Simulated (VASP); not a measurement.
# TiNb2Te4 (P3m1) in VASP: single point with PBE

Aim: the single point of TiNb2Te4 with PBE.

Program: VASP 6.6.1. These are calculated values, not measurements. Logs are shortened: lines on timing, memory, paths and dates and some standing lists are left out, and cuts for length are marked.

### 1 The cell of the first run

The structure is trigonal, space group P3m1 (No. 156). Conventional cell: a = 3.643 Å, b = 3.643 Å, c = 15.848 Å, α = 90.00°, β = 90.00°, γ = 120.00°. Ti (site symmetry 3m) has 6 Te at 2.76 to 2.86 Å and 6 Ti at 3.64 Å and 1 Nb at 3.66 Å within 3.7 Å. Within 3.7 Å of Nb (site symmetry 3m) lie 6 Te at 2.80 to 2.88 Å and 6 Nb at 3.64 Å. Within 3.7 Å of Nb (site symmetry 3m) lie 6 Te at 2.81 to 2.82 Å and 6 Nb at 3.64 Å and 1 Ti at 3.66 Å. Te (site symmetry 3m) has 3 Ti at 2.86 Å and 3 Nb at 2.88 Å and 8 Te at 3.64 to 3.81 Å within 3.9 Å. Within 3.8 Å of Te (site symmetry 3m) lie 3 Ti at 2.76 Å and 3 Nb at 2.82 Å and 8 Te at 3.64 to 3.73 Å. Te (site symmetry 3m) has 3 Nb at 2.81 Å and 7 Te at 3.64 to 3.73 Å within 3.8 Å. Te (site symmetry 3m) has 3 Nb at 2.80 Å and 7 Te at 3.64 to 3.81 Å within 3.9 Å.

The cell was generated, and may not be a known phase.

### 2 Single point, PBE

File INCAR:

```
SYSTEM = TiNb2Te4
  PREC = Accurate
  ENCUT = 500
  EDIFF = 1E-6
  ISMEAR = 0
  SIGMA = 0.2
  LREAL = .False.
  LASPH = .True.
  NELM = 120
  ALGO = Normal
  ISIF = 2
  LWAVE = .False.
  LCHARG = .False.
  GGA = PE
  NBANDS = 40
  GGA_COMPAT = .False.
```

File KPOINTS:

```
regular mesh
0
Gamma
  5 5 1
  0 0 0
```

File POSCAR:

```
TiNb2Te4
1.0
    3.6428426640      0.0000000000      0.0000000000
   -1.8214213320      3.1547942890      0.0000000000
    0.0000000000      0.0000000000     15.8483241389
Ti Nb Te
1 2 4
Direct
    0.3333333333      0.6666666667     -0.0055117007
    0.0000000000      0.0000000000      0.2404870715
    0.3333333333      0.6666666667      0.7634853303
    0.6666666667      0.3333333333      0.1165772856
    0.6666666667      0.3333333333      0.8818187362
    0.6666666667      0.3333333333      0.6462779261
    0.6666666667      0.3333333333      0.3570643910
```

Potentials or basis: VASP PAW PBE potentials, release 64 (Ti_sv, Nb_sv, Te).

Command:

```
> cat potpaw_PBE.64/Ti_sv/POTCAR potpaw_PBE.64/Nb_sv/POTCAR potpaw_PBE.64/Te/POTCAR > POTCAR
> mpirun -np 1 vasp_std > vasp.out
```

OUTCAR:

```text
SYSTEM = TiNb2Te4
   PREC = Accurate
   ENCUT = 500
   EDIFF = 1E-6
   ISMEAR = 0
   LREAL = .False.
   LASPH = .True.
   NELM = 120
   ISIF = 2
   GGA = PE

 ion  position               nearest neighbor table
   1  0.333  0.667  0.994-   5 2.76   5 2.76   5 2.76   4 2.86   4 2.86   4 2.86
   2  0.000  0.000  0.240-   7 2.80   7 2.80   7 2.80   4 2.88   4 2.88   4 2.88
   3  0.333  0.667  0.763-   6 2.81   6 2.81   6 2.81   5 2.82   5 2.82   5 2.82
   4  0.667  0.333  0.117-   1 2.86   1 2.86   1 2.86   2 2.88   2 2.88   2 2.88
   5  0.667  0.333  0.882-   1 2.76   1 2.76   1 2.76   3 2.82   3 2.82   3 2.82
   6  0.667  0.333  0.646-   3 2.81   3 2.81   3 2.81
   7  0.667  0.333  0.357-   2 2.80   2 2.80   2 2.80

  LATTYP: Found a hexagonal cell.
 ALAT       =     3.6428426640
 C/A-ratio  =     4.3505376435

  Lattice vectors:

 A1 = (   3.6428426640,   0.0000000000,   0.0000000000)
 A2 = (  -1.8214213320,   3.1547942890,   0.0000000000)
 A3 = (   0.0000000000,   0.0000000000,  15.8483241389)

Analysis of symmetry for initial positions (statically):
=====================================================================
 Subroutine PRICEL returns:
 Original cell was already a primitive cell.

 Routine SETGRP: Setting up the symmetry group for a
 hexagonal supercell.

 Subroutine GETGRP returns: Found  6 space group operations
 (whereof  6 operations were pure point group operations)
 out of a pool of 24 trial point group operations.

The static configuration has the point symmetry C_3v.

Analysis of symmetry for dynamics (positions and initial velocities):
=====================================================================
 Subroutine PRICEL returns:
 Original cell was already a primitive cell.

 Routine SETGRP: Setting up the symmetry group for a
 hexagonal supercell.

 Subroutine GETGRP returns: Found  6 space group operations
 (whereof  6 operations were pure point group operations)
 out of a pool of 24 trial point group operations.

The dynamic configuration has the point symmetry C_3v.

 Subroutine INISYM returns: Found  6 space group operations
 (whereof  6 operations are pure point group operations),
 and found     1 'primitive' translations

----------------------------------------------------------------------------------------

                                     Primitive cell

  volume of cell :     182.1356

  direct lattice vectors                    reciprocal lattice vectors
     3.642842664  0.000000000  0.000000000     0.274510895  0.158488939  0.000000000
    -1.821421332  3.154794289  0.000000000     0.000000000  0.316977878  0.000000000
     0.000000000  0.000000000 15.848324139     0.000000000  0.000000000  0.063098154

  length of vectors
     3.642842664  3.642842664 15.848324139     0.316977878  0.316977878  0.063098154

  position of ions in fractional coordinates (direct lattice)
     0.333333333  0.666666667  0.994488299
     0.000000000  0.000000000  0.240487071
     0.333333333  0.666666667  0.763485330
     0.666666667  0.333333333  0.116577286
     0.666666667  0.333333333  0.881818736
     0.666666667  0.333333333  0.646277926
     0.666666667  0.333333333  0.357064391

  ion indices of the primitive-cell ions
   primitive index   ion index
                 1           1
                 2           2
                 3           3
                 4           4
                 5           5
                 6           6
                 7           7

----------------------------------------------------------------------------------------

 KPOINTS: regular mesh

Automatic generation of k-mesh.
 Grid dimensions read from file:
 generate k-points for:    5    5    1

 Generating k-lattice:

  Cartesian coordinates                     Fractional coordinates (reciprocal lattice)
     0.054902179  0.031697788  0.000000000     0.200000000  0.000000000  0.000000000
     0.000000000  0.063395576  0.000000000     0.000000000  0.200000000  0.000000000
     0.000000000  0.000000000  0.063098154     0.000000000  0.000000000  1.000000000

  Length of vectors
     0.063395576  0.063395576  0.063098154

  Shift w.r.t. Gamma in fractional coordinates (k-lattice)
     0.000000000  0.000000000  0.000000000

 Subroutine IBZKPT returns following result:
 ===========================================

 Found      5 irreducible k-points:

 Following reciprocal coordinates:
            Coordinates               Weight
  0.000000  0.000000  0.000000      1.000000
  0.200000  0.000000  0.000000      6.000000
  0.400000  0.000000  0.000000      6.000000
  0.200000  0.200000  0.000000      6.000000
  0.400000  0.200000  0.000000      6.000000
   k-points           NKPTS =      5   k-points in BZ     NKDIM =      5   number of bands    NBANDS=     40
   number of dos      NEDOS =    301   number of ions     NIONS =      7
   total plane-waves  NPLWV =  94080
   dimension x,y,z NGX =    28 NGY =   28 NGZ =  120
   dimension x,y,z NGXF=    56 NGYF=   56 NGZF=  240
   ions per type =               1   2   4
   NGX,Y,Z   is equivalent  to a cutoff of  12.78, 12.78, 12.59 a.u.
   NGXF,Y,Z  is equivalent  to a cutoff of  25.56, 25.56, 25.18 a.u.
 SYSTEM =  TiNb2Te4
   PREC   = accura    normal or accurate (medium, high low for compatibility)
   ISTART =      0    job   : 0-new  1-cont  2-samecut
   ICHARG =      2    charge: 1-file 2-atom 10-const
   ISPIN  =      1    spin polarized calculation?
   LNONCOLLINEAR =      F non collinear calculations
   LSORBIT =      F    spin-orbit coupling
   LASPH  =      T    aspherical Exc in radial PAW
   ENCUT  =  500.0 eV  36.75 Ry    6.06 a.u.   6.64  6.64 28.90*2*pi/ulx,y,z
   NELM   =    120;   NELMIN=  2; NELMDL= -5     # of ELM steps
   EDIFF  = 0.1E-05   stopping-criterion for ELM
   LREAL  =      F    real-space projection
   EDIFFG = 0.1E-04   stopping-criterion for IOM
   NSW    =      0    number of steps for IOM
   IBRION =     -1    ionic relax: 0-MD 1-quasi-New 2-CG
   NFREE  =      0    steps in history (QN), initial steepest desc. (CG)
   ISIF   =      2    stress and relaxation
   ISYM   =      2    0-nonsym 1-usesym 2-fastsym
   POTIM  = 0.5000    time-step for ionic-motion
   TEBEG  =    0.0;   TEEND  =   0.0 temperature during run
   PSTRESS=    0.0 pullay stress
   NELECT =      62.0000    total number of electrons
   NUPDOWN=      -1.0000    fix difference up-down
   EMIN   =  10.00;   EMAX   =-10.00  energy-range for DOS
   EFERMI =   0.00;   METHOD = LEGACY
   ISMEAR =     0;   SIGMA  =   0.20  broadening in eV -4-tet -1-fermi 0-gaus
   EFERMI_NEDOS =   21; number of points for ismear=-14 and -15
   IALGO  =     38    algorithm
   IMIX   =      4    mixing-type and parameters
     AMIX     =   0.40;   BMIX     =  1.00
     AMIX_MAG =   1.60;   BMIX_MAG =  1.00
  volume/ion in A,a.u.               =      26.02       175.59
  Fermi-wavevector in a.u.,A,eV,Ry     =   1.143073  2.160094 17.777574  1.306615
  Thomas-Fermi vector in A             =   2.279769
   LORBIT       =      0    0 simple, 1 ext, 2 COOP (PROOUT), +10 PAW based schemes
   GGA     = PE    functional components
   LHFCALC =     F    Hartree Fock is set to
   AEXX    =    0.0000 exact exchange contribution
   IVDW    =     0    specifies the selected vdW correction
   LEPSILON=     F    determine dielectric tensor
   LRPA    =     F    only Hartree local field effects (RPA)
 non-spin polarized calculation
 Gauss-broadening in eV      SIGMA  =   0.20
  energy-cutoff  :      500.00
  volume of cell :      182.14
 maximum number of plane-waves:      4677
 NGX is ok and might be reduce to    28

 number of electron      62.0000002 magnetization

 Free energy of the ion-electron system (eV)
  ---------------------------------------------------
  ext. energy  EPLUGINS =         0.00000000
  ---------------------------------------------------
  free energy    TOTEN  =       -43.68923969 eV

  energy without entropy =      -43.64462436  energy(sigma->0) =      -43.66693202

 E-fermi :   7.7585     XC(G=0):  -9.9957

 val. band max:        7.7210702162   @ k =   0.0000   0.0000   0.0000
 cond. band min:       7.9625064404   @ k =   0.2000   0.0000   0.0000
 fundamental gap:      0.2414362242
 Fermi energy:         7.7585398878

 k-point     1 :       0.0000    0.0000    0.0000
  band No.  band energies     occupation
      1     -49.7097      2.00000
      2     -47.5262      2.00000
      3     -47.4183      2.00000
      4     -26.1146      2.00000
      5     -25.9180      2.00000
      6     -25.9180      2.00000
[... 32 lines left out ...]
     39      10.4386      0.00000
     40      10.6791      0.00000

 k-point     2 :       0.2000    0.0000    0.0000
  band No.  band energies     occupation
      1     -49.7080      2.00000
      2     -47.5225      2.00000
      3     -47.4146      2.00000
      4     -26.1100      2.00000
      5     -25.9389      2.00000
      6     -25.9229      2.00000
[... 32 lines left out ...]
     39       9.8903      0.00000
     40      10.0484      0.00000

 k-point     3 :       0.4000    0.0000    0.0000
  band No.  band energies     occupation
      1     -49.7053      2.00000
      2     -47.5165      2.00000
      3     -47.4088      2.00000
      4     -26.1026      2.00000
      5     -25.9725      2.00000
      6     -25.9307      2.00000
[... 32 lines left out ...]
     39       9.8861      0.00000
     40      10.2596      0.00000

 k-point     4 :       0.2000    0.2000    0.0000
  band No.  band energies     occupation
      1     -49.7058      2.00000
      2     -47.5177      2.00000
      3     -47.4099      2.00000
      4     -26.1040      2.00000
      5     -25.9607      2.00000
      6     -25.9346      2.00000
[... 32 lines left out ...]
     39       9.7331      0.00000
     40       9.8775      0.00000

 k-point     5 :       0.4000    0.2000    0.0000
  band No.  band energies     occupation
      1     -49.7045      2.00000
      2     -47.5147      2.00000
      3     -47.4069      2.00000
      4     -26.1003      2.00000
      5     -25.9713      2.00000
      6     -25.9447      2.00000
[... 32 lines left out ...]
     39       9.9989      0.00000
     40      10.2576      0.00000

------------------------ aborting loop because EDIFF is reached ----------------------------------------

  FORCE on cell =-STRESS in cart. coord.  units (eV):
  Direction    XX          YY          ZZ          XY          YZ          ZX
  --------------------------------------------------------------------------------------
  -------------------------------------------------------------------------------------
  Total       -0.2675181     -0.2675181      0.2862861     -0.0000000      0.0000000      0.0000000
  in kB       -2.3532544     -2.3532544      2.5183498     -0.0000000      0.0000000      0.0000000
  external PRESSURE =      -0.7293864 kB  Pullay stress =       0.0000000 kB

 VOLUME and BASIS-vectors are now :
 -----------------------------------------------------------------------------
  energy-cutoff  :      500.00
  volume of cell :      182.14
      direct lattice vectors                 reciprocal lattice vectors
     3.642842664  0.000000000  0.000000000     0.274510895  0.158488939  0.000000000
    -1.821421332  3.154794289  0.000000000     0.000000000  0.316977878  0.000000000
     0.000000000  0.000000000 15.848324139     0.000000000  0.000000000  0.063098154

 POSITION                                       TOTAL-FORCE (eV/Angst)
 -----------------------------------------------------------------------------------
     -0.00000      2.10320     15.76097         0.000000     -0.000000      0.000292
      0.00000      0.00000      3.81132         0.000000      0.000000     -0.039000
     -0.00000      2.10320     12.09996        -0.000000      0.000000      0.007791
      1.82142      1.05160      1.84755        -0.000000      0.000000      0.025095
      1.82142      1.05160     13.97535        -0.000000      0.000000      0.015303
      1.82142      1.05160     10.24242        -0.000000      0.000000     -0.018752
      1.82142      1.05160      5.65887         0.000000     -0.000000      0.009270
 -----------------------------------------------------------------------------------
    total drift:                                0.000001     -0.000001     -0.000136

  FREE ENERGIE OF THE ION-ELECTRON SYSTEM (eV)
  ---------------------------------------------------
  free  energy   TOTEN  =       -43.6892396872 eV

  energy  without entropy=      -43.6446243552  energy(sigma->0) =      -43.66693202
```

Wall time 91 s (1 thread of Intel Xeon (Emerald Rapids), shared host); peak memory 0.3 GiB.

Results:

| Item | Value |
| --- | --- |
| Free energy | -43.6892 eV |
| Pressure | -0.1 GPa |
| Largest force | 0.039 eV/Å |
| Band gap on the k mesh | zero (filled and empty bands touch) |

Forces on the atoms (eV/Å):
```
Ti   0.000  0.000  0.000
Nb   0.000  0.000 -0.039
Nb   0.000  0.000  0.008
Te   0.000  0.000  0.025
Te   0.000  0.000  0.015
Te   0.000  0.000 -0.019
Te   0.000  0.000  0.009
```

Levels at points of the mesh, in eV from the Fermi level:
| k point | band 29 | band 30 | band 31 | band 32 | band 33 | band 34 |
| --- | --- | --- | --- | --- | --- | --- |
| (0.00, 0.00, 0.00) | -0.96 | -0.18 | -0.04 | -0.04 | 0.24 | 0.24 |

Caveat: the k points lie up to 0.40 Å⁻¹ apart; spin-orbit coupling is left out, which moves the levels of the heavy elements; this functional lacks dispersion, which binds layers or chains, so the pressure and a relaxed spacing across them are unreliable.

The gap in the log of VASP goes by the Fermi energy; the results here count the filled bands.